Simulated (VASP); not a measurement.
# MoS2 in VASP: notebook, part 2 of 2

VASP 6.6.1.

## (5) Single point, PBE+D3(BJ)

This run uses another cell than the first one.

INCAR

```
SYSTEM = MoS2
PREC = Accurate ; ENCUT = 400
EDIFF = 1E-6 ; ISMEAR = 0
SIGMA = 0.1 ; LREAL = .FALSE.
LASPH = .TRUE. ; NELM = 120
ALGO = Normal ; ISIF = 2
LWAVE = .FALSE. ; LCHARG = .FALSE.
LDIPOL = .TRUE. ; IDIPOL = 3
DIPOL = 0.5 0.5 0.500 ; GGA = PE
IVDW = 12 ; NBANDS = 20
GGA_COMPAT = .FALSE. ; NELMDL = -8
```

KPOINTS

```
regular mesh
0
G
  9 9 1
  0 0 0
```

POSCAR

```
MoS2
1.0
    3.1540348609      0.0000000000      0.0000000000
   -1.5770174304      2.7314743139      0.0000000000
    0.0000000000      0.0000000000     32.0000000000
Mo S
1 2
Direct
    0.0000000000      0.0000000000      0.5000000000
    0.3333333333      0.6666666667      0.5489830282
    0.3333333333      0.6666666667      0.4510169718
```

Potentials or basis: VASP PAW PBE potentials, release 64 (Mo_sv, S).

Command:

```sh
$ cat potpaw_PBE.64/Mo_sv/POTCAR potpaw_PBE.64/S/POTCAR > POTCAR
$ mpirun -np 1 vasp_std > vasp.out
```

OUTCAR:

```text
SYSTEM = MoS2
   PREC = Accurate
   ENCUT = 400
   EDIFF = 1E-6
   ISMEAR = 0
   LREAL = .FALSE.
   LASPH = .TRUE.
   NELM = 120
   ISIF = 2
   GGA = PE
   IVDW = 12
   NELMDL = -8
 IVDW          = 12

 ion  position               nearest neighbor table
   1  0.000  0.000  0.500-   2 2.40   3 2.40   2 2.40   3 2.40   2 2.40   3 2.40
   2  0.333  0.667  0.549-   1 2.40   1 2.40   1 2.40
   3  0.333  0.667  0.451-   1 2.40   1 2.40   1 2.40

  LATTYP: Found a hexagonal cell.
 ALAT       =     3.1540348609
 C/A-ratio  =    10.1457344041

  Lattice vectors:

 A1 = (   3.1540348609,   0.0000000000,   0.0000000000)
 A2 = (  -1.5770174304,   2.7314743139,   0.0000000000)
 A3 = (   0.0000000000,   0.0000000000,  32.0000000000)

Analysis of symmetry for initial positions (statically):
=====================================================================
 Subroutine PRICEL returns:
 Original cell was already a primitive cell.

 Routine SETGRP: Setting up the symmetry group for a
 hexagonal supercell.

 Subroutine GETGRP returns: Found 12 space group operations
 (whereof 12 operations were pure point group operations)
 out of a pool of 24 trial point group operations.

The static configuration has the point symmetry D_3h.

Analysis of symmetry for dynamics (positions and initial velocities):
=====================================================================
 Subroutine PRICEL returns:
 Original cell was already a primitive cell.

 Routine SETGRP: Setting up the symmetry group for a
 hexagonal supercell.

 Subroutine GETGRP returns: Found 12 space group operations
 (whereof 12 operations were pure point group operations)
 out of a pool of 24 trial point group operations.

The dynamic configuration has the point symmetry D_3h.

 Subroutine INISYM returns: Found 12 space group operations
 (whereof 12 operations are pure point group operations),
 and found     1 'primitive' translations

----------------------------------------------------------------------------------------

                                     Primitive cell

  volume of cell :     275.6853

  direct lattice vectors                    reciprocal lattice vectors
     3.154034861  0.000000000  0.000000000     0.317054200  0.183051328  0.000000000
    -1.577017430  2.731474314  0.000000000     0.000000000  0.366102656  0.000000000
     0.000000000  0.000000000 32.000000000     0.000000000  0.000000000  0.031250000

  length of vectors
     3.154034861  3.154034861 32.000000000     0.366102656  0.366102656  0.031250000

  position of ions in fractional coordinates (direct lattice)
     0.000000000  0.000000000  0.500000000
     0.333333333  0.666666667  0.548983028
     0.333333333  0.666666667  0.451016972

  ion indices of the primitive-cell ions
   primitive index   ion index
                 1           1
                 2           2
                 3           3

----------------------------------------------------------------------------------------

 KPOINTS: regular mesh

Automatic generation of k-mesh.
[... 26 lines left out ...]
  0.333333  0.000000  0.000000      6.000000
  0.444444 -0.000000  0.000000      6.000000
  0.111111  0.111111  0.000000      6.000000
  0.222222  0.111111  0.000000     12.000000
  0.333333  0.111111  0.000000     12.000000
  0.444444  0.111111  0.000000      6.000000
  0.222222  0.222222  0.000000      6.000000
  0.333333  0.222222  0.000000     12.000000
  0.333333  0.333333  0.000000      2.000000
   k-points           NKPTS =     12   k-points in BZ     NKDIM =     12   number of bands    NBANDS=     20
   number of dos      NEDOS =    301   number of ions     NIONS =      3
   total plane-waves  NPLWV = 120960
   dimension x,y,z NGX =    24 NGY =   24 NGZ =  210
   dimension x,y,z NGXF=    48 NGYF=   48 NGZF=  420
   ions per type =               1   2
   NGX,Y,Z   is equivalent  to a cutoff of  12.65, 12.65, 10.91 a.u.
   NGXF,Y,Z  is equivalent  to a cutoff of  25.30, 25.30, 21.82 a.u.
 SYSTEM =  MoS2
   PREC   = accura    normal or accurate (medium, high low for compatibility)
   ISTART =      0    job   : 0-new  1-cont  2-samecut
   ICHARG =      2    charge: 1-file 2-atom 10-const
   ISPIN  =      1    spin polarized calculation?
   LNONCOLLINEAR =      F non collinear calculations
   LSORBIT =      F    spin-orbit coupling
   LASPH  =      T    aspherical Exc in radial PAW
   ENCUT  =  400.0 eV  29.40 Ry    5.42 a.u.   5.14  5.14 52.18*2*pi/ulx,y,z
   NELM   =    120;   NELMIN=  2; NELMDL= -8     # of ELM steps
   EDIFF  = 0.1E-05   stopping-criterion for ELM
   LREAL  =      F    real-space projection
   EDIFFG = 0.1E-04   stopping-criterion for IOM
   NSW    =      0    number of steps for IOM
   IBRION =     -1    ionic relax: 0-MD 1-quasi-New 2-CG
   NFREE  =      0    steps in history (QN), initial steepest desc. (CG)
   ISIF   =      2    stress and relaxation
   ISYM   =      2    0-nonsym 1-usesym 2-fastsym
   POTIM  = 0.5000    time-step for ionic-motion
   TEBEG  =    0.0;   TEEND  =   0.0 temperature during run
   PSTRESS=    0.0 pullay stress
   NELECT =      26.0000    total number of electrons
   NUPDOWN=      -1.0000    fix difference up-down
   EMIN   =  10.00;   EMAX   =-10.00  energy-range for DOS
   EFERMI =   0.00;   METHOD = LEGACY
   ISMEAR =     0;   SIGMA  =   0.10  broadening in eV -4-tet -1-fermi 0-gaus
   EFERMI_NEDOS =   21; number of points for ismear=-14 and -15
   IALGO  =     38    algorithm
   IMIX   =      4    mixing-type and parameters
     AMIX     =   0.40;   BMIX     =  1.00
     AMIX_MAG =   1.60;   BMIX_MAG =  1.00
  volume/ion in A,a.u.               =      91.90       620.14
  Fermi-wavevector in a.u.,A,eV,Ry     =   0.745180  1.408187  7.555231  0.555294
  Thomas-Fermi vector in A             =   1.840707
   LORBIT       =      0    0 simple, 1 ext, 2 COOP (PROOUT), +10 PAW based schemes
   GGA     = PE    functional components
   LHFCALC =     F    Hartree Fock is set to
   AEXX    =    0.0000 exact exchange contribution
   IVDW    =    12    specifies the selected vdW correction
   LEPSILON=     F    determine dielectric tensor
   LRPA    =     F    only Hartree local field effects (RPA)
 non-spin polarized calculation
 Gauss-broadening in eV      SIGMA  =   0.10
  energy-cutoff  :      400.00
  volume of cell :      275.69
 maximum number of plane-waves:      5040
 NGX is ok and might be reduce to    24
   NGX = 11   NGY = 11   NGZ =105

 dipolmoment           0.000000      0.000000      0.000000 electrons x Angstroem

 number of electron      26.0000000 magnetization

 dipolmoment           0.000000      0.000000     -0.000000 electrons x Angstroem

 Free energy of the ion-electron system (eV)
  ---------------------------------------------------
  ext. energy  EPLUGINS =         0.00000000
  ---------------------------------------------------
  free energy    TOTEN  =       -21.84031949 eV

  energy without entropy =      -21.84031949  energy(sigma->0) =      -21.84031949

 E-fermi :  -2.8816     XC(G=0):  -2.4388

 val. band max:       -3.4213224805   @ k =   0.3333   0.3333   0.0000
 cond. band min:      -1.6404122433   @ k =   0.3333   0.3333   0.0000
 fundamental gap:      1.7809102371
 Fermi energy:        -2.8816469089

 k-point     1 :       0.0000    0.0000    0.0000
  band No.  band energies     occupation
      1     -64.2517      2.00000
      2     -38.4146      2.00000
      3     -38.1760      2.00000
      4     -38.1760      2.00000
      5     -17.5830      2.00000
      6     -16.2808      2.00000
[... 265 lines left out ...]
     19       4.2039      0.00000
     20       6.2245      0.00000

------------------------ aborting loop because EDIFF is reached ----------------------------------------

 vacuum level on the upper side and lower side of the slab       (xc-potential included)        -0.008        -0.008

 Edisp (eV)   -0.95738

 E8    (eV) :    -0.4144

  FORCE on cell =-STRESS in cart. coord.  units (eV):
  Direction    XX          YY          ZZ          XY          YZ          ZX
  --------------------------------------------------------------------------------------
  -------------------------------------------------------------------------------------
  Total      -0.13084    -0.13084    -0.15501    -0.00000     0.00000     0.00000
  in kB      -0.76041    -0.76041    -0.90083    -0.00000     0.00000     0.00000
  external pressure =       -0.81 kB  Pullay stress =        0.00 kB

 VOLUME and BASIS-vectors are now :
 -----------------------------------------------------------------------------
  energy-cutoff  :      400.00
  volume of cell :      275.69
      direct lattice vectors                 reciprocal lattice vectors
     3.154034861  0.000000000  0.000000000     0.317054200  0.183051328  0.000000000
    -1.577017430  2.731474314  0.000000000     0.000000000  0.366102656  0.000000000
     0.000000000  0.000000000 32.000000000     0.000000000  0.000000000  0.031250000

 POSITION                                       TOTAL-FORCE (eV/Angst)
 -----------------------------------------------------------------------------------
      0.00000      0.00000     16.00000         0.000000     -0.000000      0.000000
     -0.00000      1.82098     17.56746         0.000000      0.000000     -0.009197
     -0.00000      1.82098     14.43254        -0.000000     -0.000000      0.009197
 -----------------------------------------------------------------------------------
    total drift:                                0.000000     -0.000000     -0.000000

  FREE ENERGIE OF THE ION-ELECTRON SYSTEM (eV)
  ---------------------------------------------------
  free  energy   TOTEN  =       -22.7976961059 eV

  energy  without entropy=      -22.7976961059  energy(sigma->0) =      -22.79769611

 vacuum level on the upper side and lower side of the slab         2.463         2.463
```

OSZICAR:

```text
N       E                     dE             d eps       ncg     rms          rms(c)
DAV:   1     0.133553452227E+03    0.13355E+03   -0.11655E+04   672   0.787E+02
DAV:   2    -0.112738278112E+02   -0.14483E+03   -0.14040E+03   696   0.188E+02
DAV:   3    -0.231884246290E+02   -0.11915E+02   -0.11867E+02   680   0.509E+01
[... 17 lines left out ...]
DAV:  21    -0.218402996362E+02   -0.47430E-04   -0.16012E-06   468   0.379E-03    0.215E-03
DAV:  22    -0.218403104439E+02   -0.10808E-04   -0.33533E-07   488   0.227E-03    0.847E-04
DAV:  23    -0.218403163758E+02   -0.59319E-05   -0.15477E-07   392   0.111E-03    0.348E-04
DAV:  24    -0.218403187793E+02   -0.24035E-05   -0.64381E-08   388   0.608E-04    0.105E-04
DAV:  25    -0.218403194886E+02   -0.70930E-06   -0.95029E-09   328   0.320E-04
   1 F= -.22797696E+02 E0= -.22797696E+02  d E =-.312724E-15
```

stdout:

```text
POSCAR found type information on POSCAR MoS
 POSCAR found :  2 types and       3 ions
 scaLAPACK will be used
 LDA part: xc-table for (Slater+PW92), standard interpolation
 POSCAR, INCAR and KPOINTS ok, starting setup
 FFT: planning ... GRIDC
 FFT: planning ... GRID_SOFT
 FFT: planning ... GRID
 WAVECAR not read
 entering main loop
```

Run time: 62 s. Hardware: 1 thread of Intel Xeon 8481C, shared host; peak memory 0.34 GiB.

What came out:

- Free energy: -22.7977 eV
- Largest force: 0.009 eV/Å
- Band gap on the k mesh: 1.78 eV
- Dispersion energy per atom: -0.319 eV

Forces in eV/Å, atoms in the order of the input:
```
Mo   0.000  0.000  0.000
S    0.000  0.000 -0.009
S    0.000  0.000  0.009
```

## (6) Single point, PBE+D3(BJ)

INCAR

```
ALGO     = Normal         # electronic algorithm
DIPOL    = 0.5 0.5 0.299
EDIFF    = 1E-6           # SCF threshold, eV
ENCUT    = 400            # plane-wave cutoff, eV
GGA      = PE             # functional
GGA_COMPAT= False        
IDIPOL   = 3            
ISIF     = 2              # what is computed and relaxed
ISMEAR   = 0              # smearing method
IVDW     = 12             # dispersion correction
LASPH    = True           # aspherical terms in the spheres
LCHARG   = False          # write CHGCAR
LDIPOL   = True         
LREAL    = False          # projectors in reciprocal space
LWAVE    = False          # write WAVECAR
NBANDS   = 20             # bands
NELM     = 120            # most SCF steps
NELMDL   = -8           
PREC     = Accurate       # precision mode
SIGMA    = 0.05           # smearing width, eV
```

KPOINTS

```
k-points
0
Gamma
  9 9 1
```

POSCAR

```
MoS2
1.0
    3.1540358824      0.0000000000      0.0000000000
   -1.5770179412      2.7314751986      0.0000000000
    0.0000000000      0.0000000000     18.6349135616
Mo S
1 2
Direct
    0.0000000000      0.0000000000      0.2987648299
    0.3333333333      0.6666666667      0.3828788118
    0.3333333333      0.6666666667      0.2146508481
```

Potentials or basis: VASP PAW PBE potentials, release 64 (Mo_sv, S).

Command:

```sh
$ cat potpaw_PBE.64/Mo_sv/POTCAR potpaw_PBE.64/S/POTCAR > POTCAR
$ mpirun -np 1 vasp_std > vasp.out
```

Wall time 38 s (1 thread of Intel Xeon 8481C, shared host); peak memory 0.24 GiB.

The run converged. Its results:

| Item | Value |
| --- | --- |
| Free energy | -22.7995 eV |
| Largest force | 0.009 eV/Å |
| Band gap on the k mesh | 1.78 eV |
| Dispersion energy per atom | -0.320 eV |

Forces in eV/Å, atoms in the order of the input:
```
Mo   0.000  0.000  0.000
S    0.000  0.000 -0.009
S    0.000  0.000  0.009
```

Levels at points of the mesh, in eV from the valence-band top:
```tsv
k point	band 9	band 10	band 11	band 12	band 13	band 14	band 15	band 16	band 17	band 18
(0.00, 0.00, 0.00)	-2.57	-1.86	-1.45	-1.45	-0.09	2.84	2.84	3.07	3.07	5.37
```

## (7) Summary

| cell | smearing | gap on the mesh (eV) | largest force (eV/Å) |
| --- | --- | --- | --- |
| a = 3.154, b = 3.154, c = 18.635 Å, angles 90.0, 90.0, 120.0°, 3 atoms | gaussian 0.05 eV | 1.78 | 0.01 |
| a = 3.154, b = 3.154, c = 32.000 Å, angles 90.0, 90.0, 120.0°, 3 atoms | gaussian 0.1 eV | 1.78 | 0.01 |
| a = 3.154, b = 3.154, c = 20.135 Å, angles 90.0, 90.0, 120.0°, 3 atoms | gaussian 0.05 eV | 1.78 | 0.01 |

Alike in all rows: task single point; level PBE+D3(BJ); potentials or basis VASP PAW PBE potentials, release 64 (Mo_sv, S); no spin polarisation; k mesh 9 × 9 × 1; cutoff (eV) 400.

Absolute energies hang on the potentials; compare differences alone.
